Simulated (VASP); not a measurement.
MoH4Cl, 6 atoms in the cell. It takes space group P4/mmm (No. 123, tetragonal). The conventional cell has a = 2.634 Å, b = 2.634 Å, c = 9.480 Å, α = 90.00°, β = 90.00°, γ = 90.00°. H (site symmetry 4mm) has 9 H at 1.96 to 2.63 Å and 4 Mo at 2.11 Å within 2.7 Å. H (site symmetry 4mm) has 1 Mo at 1.79 Å and 4 H at 2.03 Å within 2.4 Å. Within 2.4 Å of Mo (site symmetry 4/mmm) lie 10 H at 1.79 to 2.11 Å. Within 3.5 Å of Cl (site symmetry 4/mmm) lie 4 Cl at 2.63 Å and 8 H at 3.49 Å. The cell was generated, and may not be a known phase.

* Program: VASP 6.6.1
* Task: single point
* Functional: PBE
* Potentials or basis: VASP PAW PBE potentials, release 64 (H, Mo_sv, Cl)
* Cutoff: 500 eV
* k mesh: 4 × 4 × 2
* Occupations: gaussian, width 0.15 eV
* Spin: collinear spin
* Starting moments: [0.0, 0.0, 0.0, 0.0, 1.0, 0.0] μB
* Dipole correction: no
* Further INCAR settings: ALGO = Normal; EDIFF = 1e-06; NBANDS = 26

Potentials or basis: VASP PAW PBE potentials, release 64 (H, Mo_sv, Cl).

Command:

```sh
$ cat potpaw_PBE.64/H/POTCAR potpaw_PBE.64/Mo_sv/POTCAR potpaw_PBE.64/Cl/POTCAR > POTCAR
$ mpirun -np 1 vasp_std > vasp.out
```

Hardware: 1 thread of Intel(R) Xeon(R) Processor (Emerald Rapids), with other jobs on the host.

How long does it take, and how much memory?

It took 55 s on 1 thread of Intel(R) Xeon(R) Processor (Emerald Rapids) (shared host), peak memory 0.2 GiB. Counts: scf iterations 23, k points 12.
